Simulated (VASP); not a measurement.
Set up this calculation in VASP 6.6.1, as the native input.

- Task: single point
- Functional: PBE
- Potentials or basis: VASP PAW PBE potentials, release 64 (Si, Ge_d)
- Cutoff: 500 eV
- k mesh: 4 × 4 × 4
- Occupations: gaussian, width 0.2 eV
- Spin: no spin polarisation
- Dipole correction: no
- Further INCAR settings: ALGO = Normal; EDIFF = 1e-06; NBANDS = 46

The structure of SiGe5 lies in POSCAR:

```
SiGe5
1.0
    0.0000000000      3.9120125049      3.9120125049
    3.9120125049      0.0000000000      3.9120125049
    3.9120125049      3.9120125049      0.0000000000
Si Ge
1 5
Direct
    0.0000000000      0.0000000000      0.0000000000
    0.7500000000      0.7500000000      0.7500000000
    0.3750410359      0.3750410359      0.8748768924
    0.3750410359      0.8748768924      0.3750410359
    0.3750410359      0.3750410359      0.3750410359
    0.8748768924      0.3750410359      0.3750410359
```

The cell was generated, and may not be a known phase.

These files were run (other wordings do the same):

INCAR

```
PREC = Accurate
ENCUT = 500
EDIFF = 1E-6
ISMEAR = 0
SIGMA = 0.2
LREAL = False
LASPH = True
NELM = 120
ALGO = Normal
ISIF = 2
LWAVE = False
LCHARG = False
GGA = PE
NBANDS = 46
GGA_COMPAT = False
```

KPOINTS

```
Automatic mesh
0
Gamma
  4 4 4
```

Potentials or basis: VASP PAW PBE potentials, release 64 (Si, Ge_d).

The run is started by

```bash
$ cat potpaw_PBE.64/Si/POTCAR potpaw_PBE.64/Ge_d/POTCAR > POTCAR
$ mpirun -np 1 vasp_std > vasp.out
```

It gave:

```
Pressure               : -0.4 GPa
Largest force          : 0.052 eV/Å
Band gap on the k mesh : zero (bands 37 and 38 overlap by 1.73 eV)
```

Wall time 60 s on 1 thread of Intel(R) Xeon(R) Processor (Emerald Rapids) (shared host), peak memory 0.24 GiB.
